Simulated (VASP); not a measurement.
Write the native input for VASP 6.6.1 that does the following.

```yaml
Task: single point
Functional: PBE
Potentials_or_basis: VASP PAW PBE potentials, release 64 (Ra_sv, H)
Cutoff: 500 eV
k_mesh: 8 × 8 × 8
Occupations: gaussian, width 0.05 eV
Spin: no spin polarisation
Dipole_correction: no
Further_INCAR_settings: ALGO = Normal; EDIFF = 1e-06; NBANDS = 13
```

The structure of RaH2 lies in POSCAR:

```
RaH2
1.0
   -2.3024647308      2.3024647308      3.2500402556
    2.3024647308     -2.3024647308      3.2500402556
    2.3024647308      2.3024647308     -3.2500402556
Ra H
1 2
Direct
    0.0000000000      0.0000000000      0.0000000000
    0.7500000000      0.2500000000      0.5000000000
    0.2500000000      0.7500000000      0.5000000000
```

The input as run:

INCAR

```
SYSTEM = RaH2
ALGO = Normal
EDIFF = 1E-6
ENCUT = 500
GGA = PE
GGA_COMPAT = .FALSE.
ISIF = 2
ISMEAR = 0
LASPH = .TRUE.
LCHARG = .TRUE.
LELF = .TRUE.
LREAL = .FALSE.
LVHAR = .TRUE.
LWAVE = .FALSE.
NBANDS = 13
NELM = 120
PREC = Accurate
SIGMA = 0.05
```

KPOINTS

```
k-points
0
G
  8 8 8
  0 0 0
```

Potentials or basis: VASP PAW PBE potentials, release 64 (Ra_sv, H).

Command:

```sh
$ cat potpaw_PBE.64/Ra_sv/POTCAR potpaw_PBE.64/H/POTCAR > POTCAR
$ mpirun -np 1 vasp_std > vasp.out
```

Results of the run:

The pressure is 0.4 GPa and the band gap on the k mesh is 1.61 eV (least direct gap 1.80 eV).

Caveat: spin-orbit coupling is left out, which moves the levels of the heavy elements.

Wall time 2.6 min on 1 thread of Intel Xeon 8259CL, with other jobs on the host, peak memory 0.25 GiB.
